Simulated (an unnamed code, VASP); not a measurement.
## One calculation of GaH3, two programs

```
CELL_PARAMETERS angstrom
4.81377 0.00000 0.00000
-2.40688 4.16885 0.00000
0.00000 0.00000 4.75410
ATOMIC_POSITIONS crystal
Ga 0.00000 0.00000 0.00000
Ga 0.00000 0.00000 0.50000
H 0.28686 0.28686 0.25000
H 0.00000 0.28686 0.75000
H 0.71314 0.00000 0.25000
H 0.71314 0.71314 0.75000
H 0.00000 0.71314 0.25000
H 0.28686 0.00000 0.75000
```

Alike in both runs: functional PBE; k mesh 12 × 12 × 8; occupations gaussian, width 0.1 eV; no spin polarisation.

The unnamed code relaxed the structure, and its values are those at the end. VASP's run is a single point on that final structure, the one shown.

|  | VASP | unnamed code |
| --- | --- | --- |
| version | VASP 6.6.1 | unnamed code |
| potentials or method | VASP PAW PBE potentials, release 64 (Ga_d, H) | scalar-relativistic, plane waves, PAW |
| plane-wave cutoff (eV) | 520 | 420 |
| valence electrons in the cell | 32 | 32 |

```csv
,VASP,unnamed code,unnamed code less VASP
gap on the k mesh at the Fermi level (eV),none,none,-
pressure (GPa),0.0,0.0,+0.05
```

A gap of «none» marks a metal or a gap that the smearing closes.

Cost of the runs:

- unnamed code: 102 s of wall time on 1 thread of an Intel Xeon Platinum 8488C (Sapphire Rapids), started by `dft run input.yaml --threads 1 --pin off --max-ram 2560MiB --backend cpu --events-out ev --progress --plain --runs-dir out`.

Each run was timed once on a shared host, so it is rough. The unnamed code's time covers its whole relaxation, of 9 steps. The unnamed code was a development build.
